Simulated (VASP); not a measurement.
Here is a VASP 6.6.1 calculation.

Contents of INCAR:

```
ALGO     = Normal         # electronic algorithm
EDIFF    = 1E-6           # SCF threshold, eV
ENCUT    = 520            # plane-wave cutoff, eV
GGA      = PS             # functional
ISIF     = 2              # what is computed and relaxed
ISMEAR   = 0              # smearing method
LASPH    = T              # aspherical terms in the spheres
LCHARG   = F              # write CHGCAR
LREAL    = Auto         
LWAVE    = F              # write WAVECAR
NBANDS   = 46             # bands
NELECT   = 64.0         
NELM     = 80             # most SCF steps
PREC     = Accurate       # precision mode
SIGMA    = 0.02           # smearing width, eV
```

The input KPOINTS:

```
k-points
0
Gamma
  3 3 3
```

Contents of POSCAR:

```
HC16
1.0
    0.0000000000      3.5700000000      3.5700000000
    3.5700000000      0.0000000000      3.5700000000
    3.5700000000      3.5700000000      0.0000000000
C H
16 1
Direct
   -0.0172443978      0.0277359944     -0.0033245098
    0.1238359944      0.1180962185      0.1300183473
   -0.0082406162      0.0005280112      0.5023663866
    0.1178305322      0.1352305322      0.6195092437
   -0.0073861345      0.4872245098      0.0037135854
    0.1293058824      0.5994915966      0.1394649860
   -0.0128613445      0.5056372549      0.5034025210
    0.1192277311      0.6236490196      0.6259039216
    0.4966980392     -0.0020952381      0.0014392157
    0.6141768908      0.1288119048      0.1290530812
    0.4918509804      0.0029767507      0.5029809524
    0.6179757703      0.1256844538      0.6273813725
    0.4945840336      0.5006831933      0.0016361345
    0.6181543417      0.6227380952      0.1296585434
    0.4926450980      0.4995162465      0.5029064426
    0.6136154062      0.6286184874      0.6267084034
    1.0214603641      0.8068424370     -0.0690682073
```

Potentials or basis: VASP PAW PBE potentials, release 64 (C, H).

Run with:

```console
$ cat potpaw_PBE.64/C/POTCAR potpaw_PBE.64/H/POTCAR > POTCAR
$ mpirun -np 1 vasp_std > vasp.out
```

**Question.** Predict the largest force.

**Answer.** 0.084 eV/Å.

Forces in eV/Å, atoms in the order of the input:
```
C   -0.003  0.034 -0.007
C   -0.010 -0.002 -0.006
C    0.000 -0.004 -0.001
C   -0.005 -0.004 -0.011
C    0.004  0.005  0.006
C    0.004 -0.007 -0.007
C    0.023  0.014 -0.011
C    0.013 -0.008 -0.006
C   -0.001  0.007  0.012
C   -0.002 -0.010 -0.023
C    0.002  0.005  0.004
C    0.009 -0.009 -0.006
C   -0.007  0.027  0.016
C    0.001 -0.004 -0.003
C    0.009  0.005  0.005
C    0.016 -0.010 -0.012
H   -0.055 -0.039  0.051
```

Caveat: the k points lie up to 0.51 Å⁻¹ apart; the cell carries a net charge on a neutralising background, which shifts energy and pressure; the PAW data sets were made with another functional, which shifts forces and pressure a little.

Cost: the PBEsol single point behind this (17 atoms in its input) needed 2.3 min of wall time on one MPI rank of Intel Xeon 6975P-C (Granite Rapids). The host was shared with other jobs.
